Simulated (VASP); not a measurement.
# Al3O2 (P-3m1) in VASP: further runs, part 2 of 2

VASP 6.6.1.

## Step 4: Single point, PBE

This run uses another cell than the first one, of 14.00 Å³/atom.

The input, INCAR:

```
SYSTEM = Al3O2
ALGO = Normal
EDIFF = 1E-6
ENCUT = 520
GGA = PE
ISIF = 2
ISMEAR = 0
LASPH = .TRUE.
LCHARG = .FALSE.
LREAL = .FALSE.
LWAVE = .FALSE.
NBANDS = 18
NELM = 100
PREC = Accurate
SIGMA = 0.1
```

The input, KPOINTS:

```
k-points
0
G
  12 12 4
  0 0 0
```

The input, POSCAR:

```
Al3O2
1.0
    2.9334438615      0.0000000000      0.0000000000
   -1.4667219308      2.5404369047      0.0000000000
    0.0000000000      0.0000000000      9.3929454633
Al O
3 2
Direct
    0.3333333333      0.6666666667      0.2515995286
    0.0000000000      0.0000000000      0.5000000000
    0.6666666667      0.3333333333      0.7484004714
    0.6666666667      0.3333333333      0.1778412108
    0.3333333333      0.6666666667      0.8221587892
```

Potentials or basis: VASP PAW PBE potentials, release 64 (Al, O).

Started as:

```console
$ cat potpaw_PBE.64/Al/POTCAR potpaw_PBE.64/O/POTCAR > POTCAR
$ mpirun -np 1 vasp_std > vasp.out
```

OUTCAR:

```text
SYSTEM = Al3O2
   EDIFF = 1E-6
   ENCUT = 520
   GGA = PE
   ISIF = 2
   ISMEAR = 0
   LASPH = .TRUE.
   LREAL = .FALSE.
   NELM = 100
   PREC = Accurate

 ion  position               nearest neighbor table
   1  0.333  0.667  0.252-   4 1.83   4 1.83   4 1.83   2 2.88   2 2.88   2 2.88
   2  0.000  0.000  0.500-   1 2.88   3 2.88   3 2.88   1 2.88   3 2.88   1 2.88
   3  0.667  0.333  0.748-   5 1.83   5 1.83   5 1.83   2 2.88   2 2.88   2 2.88
   4  0.667  0.333  0.178-   1 1.83   1 1.83   1 1.83
   5  0.333  0.667  0.822-   3 1.83   3 1.83   3 1.83

  LATTYP: Found a hexagonal cell.
 ALAT       =     2.9334438615
 C/A-ratio  =     3.2020198466

  Lattice vectors:

 A1 = (   2.9334438615,   0.0000000000,   0.0000000000)
 A2 = (  -1.4667219308,   2.5404369047,   0.0000000000)
 A3 = (   0.0000000000,   0.0000000000,   9.3929454633)

Analysis of symmetry for initial positions (statically):
=====================================================================
 Subroutine PRICEL returns:
 Original cell was already a primitive cell.

 Routine SETGRP: Setting up the symmetry group for a
 hexagonal supercell.

 Subroutine GETGRP returns: Found 12 space group operations
 (whereof 12 operations were pure point group operations)
 out of a pool of 24 trial point group operations.

The static configuration has the point symmetry D_3d.

Analysis of symmetry for dynamics (positions and initial velocities):
=====================================================================
 Subroutine PRICEL returns:
 Original cell was already a primitive cell.

 Routine SETGRP: Setting up the symmetry group for a
 hexagonal supercell.

 Subroutine GETGRP returns: Found 12 space group operations
 (whereof 12 operations were pure point group operations)
 out of a pool of 24 trial point group operations.

The dynamic configuration has the point symmetry D_3d.

 Subroutine INISYM returns: Found 12 space group operations
 (whereof 12 operations are pure point group operations),
 and found     1 'primitive' translations

----------------------------------------------------------------------------------------

                                     Primitive cell

  volume of cell :      69.9984

  direct lattice vectors                    reciprocal lattice vectors
     2.933443861  0.000000000  0.000000000     0.340896246  0.196816539  0.000000000
    -1.466721931  2.540436905  0.000000000     0.000000000  0.393633079  0.000000000
     0.000000000  0.000000000  9.392945463     0.000000000  0.000000000  0.106462877

  length of vectors
     2.933443861  2.933443862  9.392945463     0.393633079  0.393633079  0.106462877

  position of ions in fractional coordinates (direct lattice)
     0.333333333  0.666666667  0.251599529
     0.000000000  0.000000000  0.500000000
     0.666666667  0.333333333  0.748400471
     0.666666667  0.333333333  0.177841211
     0.333333333  0.666666667  0.822158789

  ion indices of the primitive-cell ions
   primitive index   ion index
                 1           1
                 2           2
                 3           3
                 4           4
                 5           5
[... 24 lines left out ...]

 Found     69 irreducible k-points:

 Following reciprocal coordinates:
            Coordinates               Weight
  0.000000  0.000000  0.000000      1.000000
  0.083333  0.000000  0.000000      6.000000
  0.166667  0.000000  0.000000      6.000000
  0.250000  0.000000  0.000000      6.000000
  0.333333  0.000000  0.000000      6.000000
  0.416667  0.000000  0.000000      6.000000
[... 16 lines left out ...]
  0.166667  0.000000  0.250000      6.000000
  0.000000  0.166667  0.250000      6.000000
 [... further k-points ...]
   k-points           NKPTS =     69   k-points in BZ     NKDIM =     69   number of bands    NBANDS=     18
   number of dos      NEDOS =    301   number of ions     NIONS =      5
   total plane-waves  NPLWV =  40320
   dimension x,y,z NGX =    24 NGY =   24 NGZ =   70
   dimension x,y,z NGXF=    48 NGYF=   48 NGZF=  140
   ions per type =               3   2
   NGX,Y,Z   is equivalent  to a cutoff of  13.60, 13.60, 12.39 a.u.
   NGXF,Y,Z  is equivalent  to a cutoff of  27.20, 27.20, 24.78 a.u.
 SYSTEM =  Al3O2
   PREC   = accura    normal or accurate (medium, high low for compatibility)
   ISTART =      0    job   : 0-new  1-cont  2-samecut
   ICHARG =      2    charge: 1-file 2-atom 10-const
   ISPIN  =      1    spin polarized calculation?
   LNONCOLLINEAR =      F non collinear calculations
   LSORBIT =      F    spin-orbit coupling
   LASPH  =      T    aspherical Exc in radial PAW
   ENCUT  =  520.0 eV  38.22 Ry    6.18 a.u.   5.45  5.45 17.46*2*pi/ulx,y,z
   NELM   =    100;   NELMIN=  2; NELMDL= -5     # of ELM steps
   EDIFF  = 0.1E-05   stopping-criterion for ELM
   LREAL  =      F    real-space projection
   EDIFFG = 0.1E-04   stopping-criterion for IOM
   NSW    =      0    number of steps for IOM
   IBRION =     -1    ionic relax: 0-MD 1-quasi-New 2-CG
   NFREE  =      0    steps in history (QN), initial steepest desc. (CG)
   ISIF   =      2    stress and relaxation
   ISYM   =      2    0-nonsym 1-usesym 2-fastsym
   POTIM  = 0.5000    time-step for ionic-motion
   TEBEG  =    0.0;   TEEND  =   0.0 temperature during run
   PSTRESS=    0.0 pullay stress
   NELECT =      21.0000    total number of electrons
   NUPDOWN=      -1.0000    fix difference up-down
   EMIN   =  10.00;   EMAX   =-10.00  energy-range for DOS
   EFERMI =   0.00;   METHOD = LEGACY
   ISMEAR =     0;   SIGMA  =   0.10  broadening in eV -4-tet -1-fermi 0-gaus
   EFERMI_NEDOS =   21; number of points for ismear=-14 and -15
   IALGO  =     38    algorithm
   IMIX   =      4    mixing-type and parameters
     AMIX     =   0.40;   BMIX     =  1.00
     AMIX_MAG =   1.60;   BMIX_MAG =  1.00
  volume/ion in A,a.u.               =      14.00        94.47
  Fermi-wavevector in a.u.,A,eV,Ry     =   1.095936  2.071019 16.341633  1.201076
  Thomas-Fermi vector in A             =   2.232269
   LORBIT       =      0    0 simple, 1 ext, 2 COOP (PROOUT), +10 PAW based schemes
   GGA     = PE    functional components
   LHFCALC =     F    Hartree Fock is set to
   AEXX    =    0.0000 exact exchange contribution
   IVDW    =     0    specifies the selected vdW correction
   LEPSILON=     F    determine dielectric tensor
   LRPA    =     F    only Hartree local field effects (RPA)
 non-spin polarized calculation
 Gauss-broadening in eV      SIGMA  =   0.10
  energy-cutoff  :      520.00
  volume of cell :       70.00
 maximum number of plane-waves:      1931
 NGX is ok and might be reduce to    24
   NGX = 11   NGY = 11   NGZ = 35

 number of electron      20.9999991 magnetization

 Free energy of the ion-electron system (eV)
  ---------------------------------------------------
  ext. energy  EPLUGINS =         0.00000000
  ---------------------------------------------------
  free energy    TOTEN  =       -30.04402288 eV

  energy without entropy =      -30.03745854  energy(sigma->0) =      -30.04074071

 E-fermi :   6.2688     XC(G=0):  -9.6152

 val. band max:        6.2669337771   @ k =   0.2500   0.2500   0.5000
 cond. band min:       6.2924208828   @ k =   0.3333   0.2500   0.2500
 fundamental gap:      0.0254871057
 Fermi energy:         6.2687960983

 k-point     1 :       0.0000    0.0000    0.0000
  band No.  band energies     occupation
      1     -14.8989      2.00000
      2     -14.8603      2.00000
      3      -3.6428      2.00000
      4      -1.3905      2.00000
      5       0.4911      2.00000
      6       1.3264      2.00000
[... 481 lines left out ...]
      5       0.2209      2.00000
      6       0.3035      2.00000
[... 10 lines left out ...]
     17      14.4699      0.00000
     18      15.9096      0.00000

 [... further k-points ...]

------------------------ aborting loop because EDIFF is reached ----------------------------------------

  FORCE on cell =-STRESS in cart. coord.  units (eV):
  Direction    XX          YY          ZZ          XY          YZ          ZX
  --------------------------------------------------------------------------------------
  -------------------------------------------------------------------------------------
  Total        0.0281430      0.0281430     -0.0718447     -0.0000000      0.0000000      0.0000000
  in kB        0.6441580      0.6441580     -1.6444380     -0.0000000      0.0000000      0.0000000
  external PRESSURE =      -0.1187073 kB  Pullay stress =       0.0000000 kB

 VOLUME and BASIS-vectors are now :
 -----------------------------------------------------------------------------
  energy-cutoff  :      520.00
  volume of cell :       70.00
      direct lattice vectors                 reciprocal lattice vectors
     2.933443861  0.000000000  0.000000000     0.340896246  0.196816539  0.000000000
    -1.466721931  2.540436905  0.000000000     0.000000000  0.393633079  0.000000000
     0.000000000  0.000000000  9.392945463     0.000000000  0.000000000  0.106462877

 POSITION                                       TOTAL-FORCE (eV/Angst)
 -----------------------------------------------------------------------------------
     -0.00000      1.69362      2.36326        -0.000000      0.000000     -0.017995
      0.00000      0.00000      4.69647         0.000000      0.000000     -0.000000
      1.46672      0.84681      7.02968         0.000000      0.000000      0.017995
      1.46672      0.84681      1.67045         0.000000      0.000000      0.020634
     -0.00000      1.69362      7.72249        -0.000000     -0.000000     -0.020634
 -----------------------------------------------------------------------------------
    total drift:                               -0.000000      0.000000      0.000000

  FREE ENERGIE OF THE ION-ELECTRON SYSTEM (eV)
  ---------------------------------------------------
  free  energy   TOTEN  =       -30.0440228815 eV

  energy  without entropy=      -30.0374585373  energy(sigma->0) =      -30.04074071
```

Run time: 94 s. Hardware: 1 thread of Intel Xeon 8259CL, shared host; peak memory 0.23 GiB.

What came out:

```yaml
Free_energy: -30.0440 eV
Pressure: 0.0 GPa
Largest_force: 0.021 eV/Å
Band_gap_on_the_k_mesh: zero (an odd number of electrons rules out a gap without spin polarisation)
```

Forces on the atoms (eV/Å):
```
Al   0.000  0.000 -0.018
Al   0.000  0.000  0.000
Al   0.000  0.000  0.018
O    0.000  0.000  0.021
O    0.000  0.000 -0.021
```

Stress tensor (GPa, compression positive):
```
 0.06  0.00  0.00
 0.00  0.06  0.00
 0.00  0.00 -0.16
```

Levels at points of the mesh, in eV from the Fermi level:
| k point | band 6 | band 7 | band 8 | band 9 | band 10 | band 11 | band 12 | band 13 | band 14 | band 15 |
| --- | --- | --- | --- | --- | --- | --- | --- | --- | --- | --- |
| (0.00, 0.00, 0.00) | -4.94 | -4.94 | -4.93 | -4.93 | -3.00 | 0.19 | 3.65 | 4.99 | 8.43 | 9.86 |
| (0.50, 0.00, 0.00) | -5.61 | -5.56 | -5.29 | -3.57 | -3.44 | -0.73 | 0.54 | 3.54 | 4.76 | 5.94 |
| (0.00, 0.00, 0.50) | -4.94 | -4.94 | -4.93 | -4.93 | -3.50 | 0.70 | 2.92 | 5.84 | 7.41 | 9.86 |
| (0.50, 0.00, 0.50) | -5.61 | -5.47 | -5.35 | -3.63 | -3.45 | -0.64 | 0.54 | 3.46 | 4.81 | 5.95 |

Caveat: an odd number of electrons without spin polarisation forces a metal; a magnetic or distorted state may lie lower.

## Step 5: Summary

```tsv
cell	k mesh	gap on the mesh (eV)	pressure (GPa)	largest force (eV/Å)
a = 2.928, b = 2.928, c = 9.063 Å, angles 90.0, 90.0, 120.0°, 5 atoms, atomic positions A	6 × 6 × 4	none	0.3	0.01
a = 3.995, b = 3.995, c = 6.269 Å, angles 90.0, 90.0, 120.0°, 5 atoms, atomic positions B	6 × 6 × 4	none	-11.7	1.02
a = 2.933, b = 2.933, c = 9.393 Å, angles 90.0, 90.0, 120.0°, 5 atoms, atomic positions C	12 × 12 × 4	none	0.0	0.02
```

Alike in all rows: task single point; level PBE; potentials or basis VASP PAW PBE potentials, release 64 (Al, O); no spin polarisation; cutoff (eV) 520; smearing gaussian 0.1 eV.

Caveats: some runs use coarse meshes; an odd number of electrons without spin polarisation forces a metal; a magnetic or distorted state may lie lower; the stress differs along the axes, from -14 to -8 GPa (at least some runs).

Absolute energies hang on the potentials; compare differences alone.

The gap in the log of VASP goes by the Fermi energy; the results here count the filled bands.